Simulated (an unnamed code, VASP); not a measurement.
HfO2: VASP beside the unnamed code

```
Hf O
1.0
     3.23213    0.00000    0.00000
    -1.61606    2.79910    0.00000
     0.00000    0.00000   29.27600
Hf O
1 2
Direct
  0.00000 0.00000 0.30742
  0.33333 0.66667 0.34020
  0.66667 0.33333 0.27464
```

Alike in both runs: task single point; functional PBE; k mesh 12 × 12 × 1; occupations fermi-dirac, width 0.02 eV; no spin polarisation.

```csv
,VASP,unnamed code
version,VASP 6.6.1,unnamed code
potentials or method,"VASP PAW PBE potentials, release 64 (Hf_pv, O)","plane waves, PAW"
plane-wave cutoff (eV),520,420
valence electrons in the cell,22,38
```

The unnamed code gave:

- gap on the k mesh at the Fermi level (eV): 4.93
- rms of the force components (eV/Å): 0.161

Task: Which values does VASP return?

Result: gap on the k mesh at the Fermi level (eV): 4.94; rms of the force components (eV/Å): 0.065.

Atom by atom the forces differ by 0.096 eV/Å (rms over components). VASP's potentials hold 22 valence electrons a cell and the unnamed code's 38, so a difference there can come from the potentials and not from the codes. The unnamed code's warnings: xc potential rough in thin density.

Neither program's run includes spin-orbit coupling.

Run times:

- unnamed code: 4.3 s of wall time on 2 threads of an AMD EPYC 7R13 (Zen 3), started by `dft run input.yaml --threads 2 --pin off --max-ram 20275MiB --backend cpu --events-out ev --progress --plain --runs-dir out`.

Each time is that of a single run on a shared host, so it is rough. A run may also have computed things that aren't shown. The unnamed code was a development build. These times show the scale of the cost.
